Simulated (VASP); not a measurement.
Set up this calculation in VASP 6.6.1, as the native input.

- Task: single point
- Functional: PBE
- Potentials or basis: VASP PAW PBE potentials, release 64 (H)
- Cutoff: 520 eV
- k mesh: 20 × 20 × 20
- Occupations: fermi-dirac, width 0.05 eV
- Spin: no spin polarisation
- Dipole correction: no
- Further INCAR settings: ALGO = Normal; EDIFF = 1e-06; NBANDS = 6

The structure of H lies in POSCAR:

```
H
1.0
   -0.9051823081      0.9051823081      0.9051823081
    0.9051823081     -0.9051823081      0.9051823081
    0.9051823081      0.9051823081     -0.9051823081
H
1
Direct
    0.0000000000      0.0000000000      0.0000000000
```

One way to write it, as run:

INCAR

```
ALGO     = Normal         # electronic algorithm
EDIFF    = 1E-6           # SCF threshold, eV
ENCUT    = 520            # plane-wave cutoff, eV
GGA      = PE             # functional
ISIF     = 2              # what is computed and relaxed
ISMEAR   = -1             # smearing method
LASPH    = T              # aspherical terms in the spheres
LCHARG   = T              # write CHGCAR
LELF     = T              # ELF
LREAL    = F              # projectors in reciprocal space
LVHAR    = T            
LWAVE    = F              # write WAVECAR
NBANDS   = 6              # bands
NELM     = 100            # most SCF steps
PREC     = Accurate       # precision mode
SIGMA    = 0.05           # smearing width, eV
```

KPOINTS

```
k-points
0
Gamma
  20 20 20
```

Potentials or basis: VASP PAW PBE potentials, release 64 (H).

The run is started by

```sh
$ cat potpaw_PBE.64/H/POTCAR > POTCAR
$ mpirun -np 1 vasp_std > vasp.out
```

Results of the run:

* Pressure: -0.5 GPa

Wall time 2.1 s on 1 thread of AMD EPYC 9R45 96-Core Processor (Zen 5) (shared host), peak memory 0.07 GiB.
